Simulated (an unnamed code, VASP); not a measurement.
# One calculation of Mg, two programs

The input INCAR:

```
SYSTEM = Mg
ALGO = Normal ; EDIFF = 1E-7
EDIFFG = -0.04 ; ENCUT = 600
GGA = PE ; GGA_COMPAT = .False.
IBRION = 2 ; ISIF = 3
ISMEAR = 0 ; LASPH = .True.
LCHARG = .False. ; LREAL = .False.
LWAVE = .False. ; NELM = 120
NELMIN = 4 ; NSW = 90
PREC = Accurate ; SIGMA = 0.1
```

KPOINTS

```
k-points
0
Gamma
  4 4 4
  0 0 0
```

File POSCAR:

```
Mg
1.0
    0.0000000000      3.3171880000      3.3171880000
    3.3171880000      0.0000000000      3.3171880000
    3.3171880000      3.3171880000      0.0000000000
Mg
3
Direct
    0.2500000000      0.2500000000      0.2500000000
    0.7500000000      0.7500000000      0.7500000000
    0.5000000000      0.5000000000      0.5000000000
```

Input for the unnamed code:

```yaml
crystal:
  lattice:
    - [0.0, 3.317188, 3.317188]
    - [3.317188, 0.0, 3.317188]
    - [3.317188, 3.317188, 0.0]
  atoms:
    - { symbol: Mg, position: [0.25, 0.25, 0.25] }
    - { symbol: Mg, position: [0.75, 0.75, 0.75] }
    - { symbol: Mg, position: [0.5, 0.5, 0.5] }
basis:
  ecutwfc: 420
kpoints:
  mp_grid: { grid: [4, 4, 4] }
hamiltonian:
  xc: pbe
scf:
  occupations: { method: gaussian, width: 0.1 }
  lower_state_search: "off"
output:
  forces: true
  stress: true
  eigenvalues: true
relax:
  adjacent_minimum: "off"
  f_tol: 0.04
  max_steps: 70
  cell: { stress_tol: 0.4 }
```

Alike in both runs: task relaxation of cell and atoms; functional PBE; k mesh 4 × 4 × 4; occupations gaussian, width 0.1 eV; no spin polarisation.

```csv
,VASP,unnamed code
version,VASP 6.6.1,unnamed code
potentials or method,"VASP PAW PBE potentials, release 64 (Mg), cutoff 600 eV","scalar-relativistic, plane waves, PAW"
valence electrons in the cell,6,30
```

|  | VASP | unnamed code | unnamed code less VASP |
| --- | --- | --- | --- |
| gap on the k mesh at the Fermi level, each at its own relaxed structure (eV) | none | none | - |
| relaxed volume (Å³/atom) | 28.33 | 28.11 | -0.226 |
| relaxed cell length with the largest relative difference (Å) | 4.935 | 4.922 | -0.0131 |

A gap of «none» marks a metal or a gap that the smearing closes. VASP's potentials hold 6 valence electrons a cell and the unnamed code's 30, so a difference there can come from the potentials and not from the codes.

The k mesh is coarse, so the values compare programs but aren't converged. Noted on VASP's run: the volume moved by over 15 %.

Cost of the runs:

- unnamed code: 3 s of wall time on 1 thread of an Arm Neoverse V2, started by `dft run input.yaml --threads 1 --pin off --max-ram 2560MiB --backend cpu --events-out ev --progress --plain --runs-dir out`.

Each run was timed once on a host shared with other jobs, which can slow it. The unnamed code's time covers its whole relaxation, of 4 steps. The unnamed code was a development build. These times show the scale of the cost.
